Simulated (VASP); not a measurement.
Input of a VASP 6.6.1 run:

Contents of INCAR:

```
ALGO = Normal
EDIFF = 1E-6
EDIFFG = -0.05
ENCUT = 600
GGA = PE
IBRION = 2
ISIF = 3
ISMEAR = 0
LASPH = T
LCHARG = F
LREAL = F
LWAVE = F
NELM = 100
NSW = 80
PREC = Accurate
SIGMA = 0.1
```

Contents of KPOINTS:

```
k-points
0
Gamma
  6 6 6
```

The input POSCAR:

```
SbSe
1.0
    2.0571490401      1.1876955521      3.6845509304
   -2.0571490401      1.1876955521      3.6845509304
    0.0000000000     -2.3753911041      3.6845509304
Sb Se
1 1
Direct
    0.2303854115      0.2303854115      0.2303854115
    0.7696125885      0.7696125885      0.7696125885
```

Potentials or basis: VASP PAW PBE potentials, release 64 (Sb, Se).

Launch:

```bash
$ cat potpaw_PBE.64/Sb/POTCAR potpaw_PBE.64/Se/POTCAR > POTCAR
$ mpirun -np 1 vasp_std > vasp.out
```

(1) Predict the space group after relaxing (to 0.05 Å).

(2) Estimate the relaxed volume.

## Answers

(1) R-3m (No. 166).

(2) 25.68 Å³/atom.

Cost: the PBE cell relaxation behind this (2 atoms in its input) needed 2.8 min on one MPI rank of AMD EPYC 7R43 (Zen 3). The host was shared with other jobs, which can slow a run.
